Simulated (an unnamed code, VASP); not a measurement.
## BAs in VASP and in the unnamed code

```
CELL_PARAMETERS angstrom
0.00000 2.39187 2.46362
2.39187 0.00000 2.46362
2.39187 2.39187 0.00000
ATOMIC_POSITIONS crystal
B 0.00000 0.00000 0.00000
As 0.25000 0.25000 0.25000
```

Change from the starting cell: uniaxial_z strain +3.0%.

Alike in both runs: task single point; functional r2SCAN; k mesh 10 × 10 × 10; occupations fermi-dirac, width 0.02 eV; non-collinear spin, spin-orbit coupling.

```csv
,VASP,unnamed code
version,VASP 6.6.1,unnamed code
potentials or method,"VASP PAW PBE potentials, release 64 (B, As)","plane waves, PAW"
plane-wave cutoff (eV),520,500
valence electrons in the cell,8,18
```

|  | VASP | unnamed code | unnamed code less VASP |
| --- | --- | --- | --- |
| pressure (GPa) | -3.7 | -3.9 | -0.18 |
| traceless stress, the component that is largest in VASP (GPa) | -4.44 | -4.44 | -0.005 |

VASP's potentials were made for PBE, not for r2SCAN. The functional is the same, so the differences come from potentials, cutoffs and numerics. VASP's potentials hold 8 valence electrons a cell and the unnamed code's 18, so a difference there can come from the potentials and not from the codes.

Run times:

|  | VASP | unnamed code |
| --- | --- | --- |
| wall time | not given | 12 s |
| run on | 1 core | 2 threads |
| processor | Intel Xeon Platinum 8259CL (Skylake/Cascade Lake) | AMD EPYC 7R13 (Zen 3) |
| GPUs | none | 1 NVIDIA H100 GPU |
| launch command | `mpirun -np 1 vasp_ncl > vasp.out` | not recorded |

Each time is that of a single run on a host shared with other jobs, which can slow it. A run may also have computed things that aren't shown. The unnamed code was a development build. These times show the scale of the cost.
